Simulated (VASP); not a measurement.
A run of VASP 6.6.1 is set up as follows.

INCAR

```
SYSTEM = AlAu2
PREC = Accurate
ENCUT = 520
EDIFF = 1E-7
ISMEAR = 0
SIGMA = 0.15
LREAL = .FALSE.
LASPH = .TRUE.
NELM = 60
ALGO = Fast
ISIF = 2
LWAVE = .FALSE.
LCHARG = .TRUE.
LELF = .TRUE.
LVHAR = .TRUE.
NBANDS = 20
```

KPOINTS

```
regular mesh
0
G
  16 16 16
  0 0 0
```

The input POSCAR:

```
AlAu2
1.0
   -1.6104675783      1.6104675783      4.5566569661
    1.6104675783     -1.6104675783      4.5566569661
    1.6104675783      1.6104675783     -4.5566569661
Al Au
1 2
Direct
    0.0000000000      0.0000000000      0.0000000000
    0.6454920683      0.6454920683      0.0000000000
    0.3545079317      0.3545079317      0.0000000000
```

Potentials or basis: VASP PAW LDA potentials, release 64 (Al, Au).

Launch:

```bash
$ cat potpaw_LDA.64/Al/POTCAR potpaw_LDA.64/Au/POTCAR > POTCAR
$ mpirun -np 1 vasp_std > vasp.out
```

Estimate the band gap on the k mesh.

zero (an odd number of electrons rules out a gap without spin polarisation).

What does it give for the pressure?

1.9 GPa.

What does it give for the largest force?

1.366 eV/Å.

Stress tensor (GPa, compression positive):
```
1.71 0.00 0.00
0.00 1.71 0.00
0.00 0.00 2.18
```

Caveat: spin-orbit coupling is left out, which moves the levels of the heavy elements; forces of over 1 eV/Å act on the atoms, so gaps and moduli don't describe the material at rest.

Time and hardware: the LDA single point behind this (3 atoms in its input) took 25 min on one MPI rank of Intel Xeon 8259CL. The host was shared with other jobs.
